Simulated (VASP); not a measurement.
# Y2Se (P6/mmm) in VASP: notebook

The runs below take Y2Se through relaxation of cell and atoms, with PBE.

All numbers are computed with VASP 6.6.1; they aren't measurements. Logs are shortened: lines on timing, memory, paths and dates and some standing lists are left out, and cuts for length are marked.

## Step 1: The cell of the first run

It takes space group P6/mmm (No. 191, hexagonal). The conventional cell has a = 3.647 Å, b = 3.647 Å, c = 7.345 Å, α = 90.00°, β = 90.00°, γ = 120.00°. Y (site symmetry 6mm) has 1 Se at 2.35 Å and 1 Y at 2.65 Å within 3.1 Å. Se (site symmetry 6/mmm) has 2 Y at 2.35 Å within 3.1 Å.

The cell was generated, and may not be a known phase.

## Step 2: Relaxation of cell and atoms, PBE

INCAR reads:

```
SYSTEM = Y2Se
PREC = Accurate ; ENCUT = 500
EDIFF = 1E-7 ; ISMEAR = 0
SIGMA = 0.2 ; LREAL = .FALSE.
LASPH = .TRUE. ; NELM = 120
ALGO = Normal ; ISIF = 3
LWAVE = .FALSE. ; LCHARG = .FALSE.
GGA = PE ; IBRION = 2
NSW = 36 ; EDIFFG = -0.08
GGA_COMPAT = .FALSE. ; NELMIN = 4
```

KPOINTS reads:

```
Automatic mesh
0
G
  6 6 3
  0 0 0
```

POSCAR reads:

```
Y2Se
1.0
    3.6468612100      0.0000000000      0.0000000000
   -1.8234306000      3.1582744500      0.0000000000
    0.0000000000      0.0000000000      7.3446259200
Y Se
2 1
Direct
    0.0000000000      0.0000000000      0.1802305200
    0.0000000000      0.0000000000      0.8197694800
    0.0000000000      0.0000000000      0.5000000000
```

Potentials or basis: VASP PAW PBE potentials, release 64 (Y_sv, Se).

Launch:

```console
$ cat potpaw_PBE.64/Y_sv/POTCAR potpaw_PBE.64/Se/POTCAR > POTCAR
$ mpirun -np 1 vasp_std > vasp.out
```

OUTCAR:

```text
SYSTEM = Y2Se
   PREC = Accurate
   ENCUT = 500
   EDIFF = 1E-7
   ISMEAR = 0
   LREAL = .FALSE.
   LASPH = .TRUE.
   NELM = 120
   ISIF = 3
   GGA = PE
   IBRION = 2
   NSW = 36
   EDIFFG = -0.08
   NELMIN = 4

 ion  position               nearest neighbor table
   1  0.000  0.000  0.180-   3 2.35   2 2.65
   2  0.000  0.000  0.820-   3 2.35   1 2.65
   3  0.000  0.000  0.500-   1 2.35   2 2.35

  LATTYP: Found a hexagonal cell.
 ALAT       =     3.6468612100
 C/A-ratio  =     2.0139581676

  Lattice vectors:

 A1 = (   3.6468612100,   0.0000000000,   0.0000000000)
 A2 = (  -1.8234306000,   3.1582744500,   0.0000000000)
 A3 = (   0.0000000000,   0.0000000000,   7.3446259200)

Analysis of symmetry for initial positions (statically):
=====================================================================
 Subroutine PRICEL returns:
 Original cell was already a primitive cell.

 Routine SETGRP: Setting up the symmetry group for a
 hexagonal supercell.

 Subroutine GETGRP returns: Found 24 space group operations
 (whereof 24 operations were pure point group operations)
 out of a pool of 24 trial point group operations.

The static configuration has the point symmetry D_6h.

Analysis of symmetry for dynamics (positions and initial velocities):
=====================================================================
 Subroutine PRICEL returns:
 Original cell was already a primitive cell.

 Routine SETGRP: Setting up the symmetry group for a
 hexagonal supercell.

 Subroutine GETGRP returns: Found 24 space group operations
 (whereof 24 operations were pure point group operations)
 out of a pool of 24 trial point group operations.

The dynamic configuration has the point symmetry D_6h.

 Subroutine INISYM returns: Found 24 space group operations
 (whereof 24 operations are pure point group operations),
 and found     1 'primitive' translations

----------------------------------------------------------------------------------------

                                     Primitive cell

  volume of cell :      84.5938

  direct lattice vectors                    reciprocal lattice vectors
     3.646861210  0.000000000  0.000000000     0.274208406  0.158314297  0.000000000
    -1.823430600  3.158274450  0.000000000     0.000000000  0.316628594  0.000000000
     0.000000000  0.000000000  7.344625920     0.000000000  0.000000000  0.136153973

  length of vectors
     3.646861210  3.646861206  7.344625920     0.316628594  0.316628594  0.136153973

  position of ions in fractional coordinates (direct lattice)
     0.000000000  0.000000000  0.180230520
     0.000000000  0.000000000  0.819769480
     0.000000000  0.000000000  0.500000000

  ion indices of the primitive-cell ions
   primitive index   ion index
                 1           1
                 2           2
                 3           3

----------------------------------------------------------------------------------------

 KPOINTS: Automatic mesh

Automatic generation of k-mesh.
 Grid dimensions read from file:
 generate k-points for:    6    6    3

 Generating k-lattice:

  Cartesian coordinates                     Fractional coordinates (reciprocal lattice)
     0.045701401  0.026385716  0.000000000     0.166666667  0.000000000  0.000000000
     0.000000000  0.052771432  0.000000000     0.000000000  0.166666667  0.000000000
     0.000000000  0.000000000  0.045384658     0.000000000  0.000000000  0.333333333

  Length of vectors
     0.052771432  0.052771432  0.045384658

  Shift w.r.t. Gamma in fractional coordinates (k-lattice)
     0.000000000  0.000000000  0.000000000

 Subroutine IBZKPT returns following result:
 ===========================================

 Found     14 irreducible k-points:

 Following reciprocal coordinates:
            Coordinates               Weight
  0.000000  0.000000  0.000000      1.000000
  0.166667  0.000000  0.000000      6.000000
  0.333333  0.000000  0.000000      6.000000
  0.500000  0.000000  0.000000      3.000000
  0.166667  0.166667  0.000000      6.000000
  0.333333  0.166667  0.000000     12.000000
  0.333333  0.333333  0.000000      2.000000
  0.000000  0.000000  0.333333      2.000000
  0.166667  0.000000  0.333333     12.000000
  0.333333  0.000000  0.333333     12.000000
  0.500000  0.000000  0.333333      6.000000
  0.166667  0.166667  0.333333     12.000000
  0.333333  0.166667  0.333333     24.000000
  0.333333  0.333333  0.333333      4.000000
   k-points           NKPTS =     14   k-points in BZ     NKDIM =     14   number of bands    NBANDS=     18
   number of dos      NEDOS =    301   number of ions     NIONS =      3
   total plane-waves  NPLWV =  42336
   dimension x,y,z NGX =    28 NGY =   28 NGZ =   54
   dimension x,y,z NGXF=    56 NGYF=   56 NGZF=  108
   ions per type =               2   1
   NGX,Y,Z   is equivalent  to a cutoff of  12.76, 12.76, 12.22 a.u.
   NGXF,Y,Z  is equivalent  to a cutoff of  25.53, 25.53, 24.45 a.u.
 SYSTEM =  Y2Se
   PREC   = accura    normal or accurate (medium, high low for compatibility)
   ISTART =      0    job   : 0-new  1-cont  2-samecut
   ICHARG =      2    charge: 1-file 2-atom 10-const
   ISPIN  =      1    spin polarized calculation?
   LNONCOLLINEAR =      F non collinear calculations
   LSORBIT =      F    spin-orbit coupling
   LASPH  =      T    aspherical Exc in radial PAW
   ENCUT  =  500.0 eV  36.75 Ry    6.06 a.u.   6.65  6.65 13.39*2*pi/ulx,y,z
   NELM   =    120;   NELMIN=  4; NELMDL= -5     # of ELM steps
   EDIFF  = 0.1E-06   stopping-criterion for ELM
   LREAL  =      F    real-space projection
   EDIFFG = -.8E-01   stopping-criterion for IOM
   NSW    =     36    number of steps for IOM
   IBRION =      2    ionic relax: 0-MD 1-quasi-New 2-CG
   NFREE  =      1    steps in history (QN), initial steepest desc. (CG)
   ISIF   =      3    stress and relaxation
   ISYM   =      2    0-nonsym 1-usesym 2-fastsym
   POTIM  = 0.5000    time-step for ionic-motion
   TEBEG  =    0.0;   TEEND  =   0.0 temperature during run
   PSTRESS=    0.0 pullay stress
   NELECT =      28.0000    total number of electrons
   NUPDOWN=      -1.0000    fix difference up-down
   EMIN   =  10.00;   EMAX   =-10.00  energy-range for DOS
   EFERMI =   0.00;   METHOD = LEGACY
   ISMEAR =     0;   SIGMA  =   0.20  broadening in eV -4-tet -1-fermi 0-gaus
   EFERMI_NEDOS =   21; number of points for ismear=-14 and -15
   IALGO  =     38    algorithm
   IMIX   =      4    mixing-type and parameters
     AMIX     =   0.40;   BMIX     =  1.00
     AMIX_MAG =   1.60;   BMIX_MAG =  1.00
  volume/ion in A,a.u.               =      28.20       190.29
  Fermi-wavevector in a.u.,A,eV,Ry     =   1.132438  2.139998 17.448338  1.282417
  Thomas-Fermi vector in A             =   2.269139
   LORBIT       =      0    0 simple, 1 ext, 2 COOP (PROOUT), +10 PAW based schemes
   GGA     = PE    functional components
   LHFCALC =     F    Hartree Fock is set to
   AEXX    =    0.0000 exact exchange contribution
   IVDW    =     0    specifies the selected vdW correction
   LEPSILON=     F    determine dielectric tensor
   LRPA    =     F    only Hartree local field effects (RPA)
 conjugate gradient relaxation of ions
 non-spin polarized calculation
 Gauss-broadening in eV      SIGMA  =   0.20
  energy-cutoff  :      500.00
  volume of cell :       84.59
 maximum number of plane-waves:      2175
 NGX is ok and might be reduce to    28

--------------------------------------- Ionic step        1  -------------------------------------------

 number of electron      28.0000000 magnetization

 Free energy of the ion-electron system (eV)
  ---------------------------------------------------
  ext. energy  EPLUGINS =         0.00000000
  ---------------------------------------------------
  free energy    TOTEN  =       -15.57292073 eV

  energy without entropy =      -15.52408553  energy(sigma->0) =      -15.54850313

------------------------ aborting loop because EDIFF is reached ----------------------------------------

  FORCE on cell =-STRESS in cart. coord.  units (eV):
  Direction    XX          YY          ZZ          XY          YZ          ZX
  --------------------------------------------------------------------------------------
  -------------------------------------------------------------------------------------
  Total        1.1658173      1.1658173     21.6990334      0.0000000      0.0000000     -0.0000000
  in kB       22.0801644     22.0801643    410.9719563      0.0000000      0.0000000     -0.0000000
  external PRESSURE =     151.7107617 kB  Pullay stress =       0.0000000 kB
[... 92 lines left out ...]
  FREE ENERGIE OF THE ION-ELECTRON SYSTEM (eV)
  ---------------------------------------------------
  free  energy   TOTEN  =       -16.5203572904 eV

  energy  without entropy=      -16.4583012513  energy(sigma->0) =      -16.48932927

[... ionic steps 4 to 8 ...]

--------------------------------------- Ionic step        9  -------------------------------------------

 number of electron      28.0000000 magnetization

------------------------ aborting loop because EDIFF is reached ----------------------------------------

  FORCE on cell =-STRESS in cart. coord.  units (eV):
  Direction    XX          YY          ZZ          XY          YZ          ZX
  --------------------------------------------------------------------------------------
  -------------------------------------------------------------------------------------
  Total        0.3901657      0.3901657     -0.1429491      0.0000000     -0.0000000     -0.0000000
  in kB        6.3538489      6.3538489     -2.3279270      0.0000000     -0.0000000     -0.0000000
  external PRESSURE =       3.4599236 kB  Pullay stress =       0.0000000 kB
[... 59 lines left out ...]
  energy  without entropy=      -16.6771007625  energy(sigma->0) =      -16.71721455

--------------------------------------- Ionic step       11  -------------------------------------------

 number of electron      28.0000007 magnetization

 Free energy of the ion-electron system (eV)
  ---------------------------------------------------
  ext. energy  EPLUGINS =         0.00000000
  ---------------------------------------------------
  free energy    TOTEN  =       -16.76144519 eV

  energy without entropy =      -16.67912281  energy(sigma->0) =      -16.72028400

 E-fermi :   2.2239     XC(G=0):  -8.8329

 val. band max:        2.1937697608   @ k =   0.3333   0.0000   0.3333
 cond. band min:       2.2720028811   @ k =   0.0000   0.0000   0.0000
 fundamental gap:      0.0782331203
 Fermi energy:         2.2238824591

 k-point     1 :       0.0000    0.0000    0.0000
  band No.  band energies     occupation
      1     -40.7794      2.00000
      2     -40.7518      2.00000
      3     -20.9919      2.00000
      4     -20.6743      2.00000
      5     -20.6055      2.00000
      6     -20.6055      2.00000
[... 10 lines left out ...]
     17       4.0062      0.00000
     18       4.3495      0.00000
[... 301 lines left out ...]
  FREE ENERGIE OF THE ION-ELECTRON SYSTEM (eV)
  ---------------------------------------------------
  free  energy   TOTEN  =       -16.7614451890 eV

  energy  without entropy=      -16.6791228116  energy(sigma->0) =      -16.72028400

 reached required accuracy - stopping structural energy minimisation
```

It took 6.7 min on 1 thread of Intel Xeon (Emerald Rapids), shared host; peak memory 0.22 GiB.

What came out:

* Free energy: -16.7614 eV
* Relaxed volume: 34.10 Å³/atom
* Relaxed cell: a = 3.727 Å, b = 3.727 Å, c = 8.504 Å, α = 90.00°, β = 90.00°, γ = 120.00°
* Space group after relaxing (to 0.1 Å): P6/mmm (No. 191)
* Energy gained by relaxing: 396.2 meV/atom
* Ionic steps: 11
* Pressure after relaxing: 0.1 GPa
* Largest force after relaxing: 0.021 eV/Å
* Band gap on the k mesh: zero (bands 14 and 15 overlap by 0.34 eV)

Forces on the atoms (eV/Å):
```
Y    0.000  0.000  0.021
Y    0.000  0.000 -0.021
Se   0.000  0.000  0.000
```

Stress tensor (GPa, compression positive):
```
-0.01  0.00  0.00
 0.00 -0.01  0.00
 0.00  0.00  0.37
```

The path:
| step | energy change (eV) | largest force (eV/Å) | pressure (GPa) | volume (Å³) |
| --- | --- | --- | --- | --- |
| 1 | 0.0000 | 1.6634 | 15.17 | 84.59 |
| 2 | 0.2152 | 1.3230 | -6.53 | 118.43 |
| 3 | -0.9474 | 1.6537 | -1.19 | 97.26 |
| 4 | -0.9590 | 1.5918 | -0.61 | 96.38 |
| 5 | -0.9643 | 1.5010 | 0.16 | 95.30 |
| 6 | -1.1101 | 0.7599 | 0.04 | 96.53 |
| 7 | -1.1786 | 0.1075 | 0.29 | 98.16 |
| 8 | -1.1794 | 0.0537 | 0.33 | 98.32 |
| 9 | -1.1794 | 0.0352 | 0.35 | 98.38 |
| 10 | -1.1844 | 0.0348 | 0.26 | 99.56 |
| 11 | -1.1885 | 0.0212 | 0.12 | 102.29 |

Final structure:
```yaml
crystal:
  lattice:
    - [3.72676, 0.00000, 0.00000]
    - [-1.86338, 3.22747, 0.00000]
    - [0.00000, 0.00000, 8.50434]
  atoms:
    - { symbol: Y, position: [0.00000, 0.00000, 0.19486] }
    - { symbol: Y, position: [0.00000, 0.00000, 0.80514] }
    - { symbol: Se, position: [0.00000, 0.00000, 0.50000] }
```

Caveat: the volume moved by over 15 % at a fixed basis, so the end points are rough.

## Step 3: Relaxation of cell and atoms, PBE

This run uses another cell than the first one, of 25.62 Å³/atom.

INCAR reads:

```
SYSTEM = Y2Se
PREC = Accurate ; ENCUT = 500
EDIFF = 1E-7 ; ISMEAR = 0
SIGMA = 0.2 ; LREAL = .False.
LASPH = .True. ; NELM = 120
ALGO = Normal ; ISIF = 3
LWAVE = .False. ; LCHARG = .False.
GGA = PE ; IBRION = 2
NSW = 36 ; EDIFFG = -0.08
GGA_COMPAT = .False. ; NELMIN = 4
```

KPOINTS reads:

```
Automatic mesh
0
Gamma
  4 4 6
  0 0 0
```

POSCAR reads:

```
Y2Se
1.0
    5.3050884000      0.0000000000      0.0000000000
   -2.6525442000      4.5943413200      0.0000000000
    0.0000000000      0.0000000000      3.1538328800
Y Se
2 1
Direct
    0.6666666700      0.3333333300      0.5000000000
    0.3333333300      0.6666666700      0.5000000000
    0.0000000000      0.0000000000      0.0000000000
```

Potentials or basis: VASP PAW PBE potentials, release 64 (Y_sv, Se).

Launch:

```console
$ cat potpaw_PBE.64/Y_sv/POTCAR potpaw_PBE.64/Se/POTCAR > POTCAR
$ mpirun -np 1 vasp_std > vasp.out
```

It took 1.8 min on 1 thread of Intel Xeon 8481C, shared host; peak memory 0.21 GiB.

The run converged. Its results:

```yaml
Free_energy: -16.1906 eV
Relaxed_volume: 26.00 Å³/atom
Relaxed_cell: a = 5.193 Å, b = 5.193 Å, c = 3.339 Å, α = 90.00°, β = 90.00°, γ = 120.00°
Space_group_after_relaxing_to_0.1_Å: P6/mmm (No. 191)
Energy_gained_by_relaxing: 22.0 meV/atom
Ionic_steps: 8
Pressure_after_relaxing: 0.0 GPa
Band_gap_on_the_k_mesh: zero (bands 14 and 15 overlap by 0.54 eV)
```

Stress tensor (GPa, compression positive):
```
-0.03  0.00  0.00
 0.00 -0.03  0.00
 0.00  0.00  0.17
```

Step by step:
```
step  energy change (eV)  largest force (eV/Å)  pressure (GPa)  volume (Å³)
   1              0.0000                0.0000            1.45        76.87
   2             -0.0253                0.0000            0.02        79.47
   3             -0.0293                0.0000           -0.93        81.48
   4             -0.0500                0.0000           -1.22        81.44
   5             -0.0519                0.0000           -1.29        81.42
   6             -0.0654                0.0000           -0.16        78.32
   7             -0.0654                0.0000           -0.11        78.19
   8             -0.0660                0.0000            0.03        78.00
```

Final structure:
```
Y Se
1.0
     5.19343    0.00000    0.00000
    -2.59671    4.49764    0.00000
     0.00000    0.00000    3.33912
Y Se
2 1
Direct
  0.66667 0.33333 0.50000
  0.33333 0.66667 0.50000
  0.00000 0.00000 0.00000
```

Levels at points of the mesh, in eV from the Fermi level:
```tsv
k point	band 12	band 13	band 14	band 15	band 16	band 17
(0.00, 0.00, 0.00)	-2.50	-0.48	-0.22	0.36	0.87	0.87
(0.50, 0.00, 0.00)	-1.66	-0.54	-0.23	0.03	0.17	1.96
(0.00, 0.00, 0.50)	-3.02	-1.22	-1.22	0.71	0.71	1.44
(0.50, 0.00, 0.50)	-3.50	-0.46	-0.37	0.22	0.33	1.36
```

The gap in the log of VASP goes by the Fermi energy; the results here count the filled bands.